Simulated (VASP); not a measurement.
Here is a VASP 6.6.1 calculation.

Contents of INCAR:

```
SYSTEM = CdTe
ALGO = Normal
DIPOL = 0.5 0.5 0.388
EDIFF = 1E-6
ENCUT = 400
GGA = PE
GGA_COMPAT = .FALSE.
IDIPOL = 3
ISIF = 2
ISMEAR = 0
IVDW = 12
LASPH = .TRUE.
LCHARG = .FALSE.
LDIPOL = .TRUE.
LREAL = .FALSE.
LWAVE = .FALSE.
NBANDS = 26
NELM = 120
NELMDL = -8
PREC = Accurate
SIGMA = 0.05
```

File KPOINTS:

```
k-points
0
G
  6 6 1
  0 0 0
```

File POSCAR:

```
CdTe
1.0
    4.6795460501      0.0000000000      0.0000000000
   -2.3397730250      4.0526057576      0.0000000000
    0.0000000000      0.0000000000     18.5599064158
Cd Te
2 2
Direct
    0.3333333333      0.6666666667      0.2710117764
    0.8888888889      0.4444444444      0.5339416155
    0.6666666667      0.3333333333      0.2424581191
    0.5555555556      0.7777777778      0.5053879582
```

Potentials or basis: VASP PAW PBE potentials, release 64 (Cd, Te).

Run with:

```console
$ cat potpaw_PBE.64/Cd/POTCAR potpaw_PBE.64/Te/POTCAR > POTCAR
$ mpirun -np 1 vasp_std > vasp.out
```

(1) Estimate the dispersion energy per atom.

(2) What does it give for the largest force?

(3) What does it give for the band gap on the k mesh?

Answers

(1) -0.191 eV.

(2) 0.124 eV/Å.

(3) 0.45 eV.

Caveat: the cell differs from its parent crystal (layers slid over each other); semilocal functionals underestimate gaps, and a narrow one can read as zero; spin-orbit coupling is left out, which moves the levels of the heavy elements.

The PBE+D3(BJ) single point behind this (4 atoms in its input) took 2.9 min on one MPI rank of Intel Xeon (Emerald Rapids). The host was shared with other jobs, which can slow a run.
